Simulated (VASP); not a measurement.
Input of a VASP 6.6.1 run:

File INCAR:

```
SYSTEM = O
ALGO     = Normal         ! electronic algorithm
EDIFF    = 1E-7           ! SCF threshold, eV
ENCUT    = 520            ! plane-wave cutoff, eV
GGA      = PE             ! functional
ISIF     = 2              ! what is computed and relaxed
ISMEAR   = -1             ! smearing method
ISPIN    = 2              ! spin polarisation
IVDW     = 12             ! dispersion correction
LASPH    = .TRUE.         ! aspherical terms in the spheres
LCHARG   = .FALSE.        ! write CHGCAR
LORBIT   = 11             ! projections on sites
LREAL    = Auto         
LWAVE    = .FALSE.        ! write WAVECAR
MAGMOM   = 1 1 1 1 1 1 1 1 1 1 1 1 1 1 1 1 1 1 1 1 1 1 1 1 ! initial moments
NBANDS   = 94             ! bands
NELM     = 150            ! most SCF steps
PREC     = Accurate       ! precision mode
SIGMA    = 0.05           ! smearing width, eV
```

The input KPOINTS:

```
k-points
0
G
  1 1 1
  0 0 0
```

File POSCAR:

```
O
1.0
    8.2621490000      0.0000000000      0.0000000000
    0.0000000000      8.2621490000      0.0000000000
    0.0000000000      0.0000000000      8.2621490000
O
24
Direct
   -0.1242170772      0.9433865209      0.1985076764
    0.0021422998      0.8836805049      0.1530715556
    0.6773419361      0.3049206689      0.5684961624
    0.7873133249      0.2567854925      0.6517190624
    0.5920009431      0.8913056397      0.5400410958
    0.5574699754      0.9570028330      0.4105227345
    0.2215767351      0.5561022925      0.7022749166
    0.1739620043      0.4777691615      0.5863002471
    0.9323966440      0.7123812461      0.5088627668
    0.8148727407      0.6435976887      0.4520131506
    0.3482023866      0.6441302378      0.3353122777
    0.4518800133      0.6828852881      0.2429513193
    0.5703963944      0.3981167611      0.1641340528
    0.7156854712      0.3655223357      0.1266861685
    0.4164049813      0.2763203617      0.9010609709
    0.2948869598      0.2066290501      0.8717102536
    0.1230188417      0.3804458138      0.1078290890
    0.0393118062      0.4361214013      0.0008472372
    0.6358273132     -0.0213503775     -0.0194380421
    0.4944597344     -0.0515241253     -0.0531338759
    0.2846111829      0.1408713399      0.5166573491
    0.2367301776      0.1052147571      0.3827333542
    0.6933305124      0.5622024004      0.8248822431
    0.5633885325      0.5962250257      0.7732249806
```

Potentials or basis: VASP PAW PBE potentials, release 64 (O).

The run is started by

```console
$ cat potpaw_PBE.64/O/POTCAR > POTCAR
$ mpirun -np 1 vasp_gam > vasp.out
```

Question: What does it give for the largest force?

Answer: 4.383 eV/Å.

Question: Estimate the site moments.

Answer: O +0.81, +0.80, +0.82 μB.

Stress tensor (GPa, compression positive):
```
3.72 0.23 1.13
0.23 1.38 0.02
1.13 0.02 2.11
```

Caveat: the k points lie up to 0.76 Å⁻¹ apart; the standard files for N, O and F lose accuracy on very short bonds.

The PBE+D3(BJ) single point behind this (24 atoms in its input) took 2.9 min (wall time) on one MPI rank of Intel Xeon Platinum 8488C (Sapphire Rapids). The host was shared with other jobs, which can slow a run.
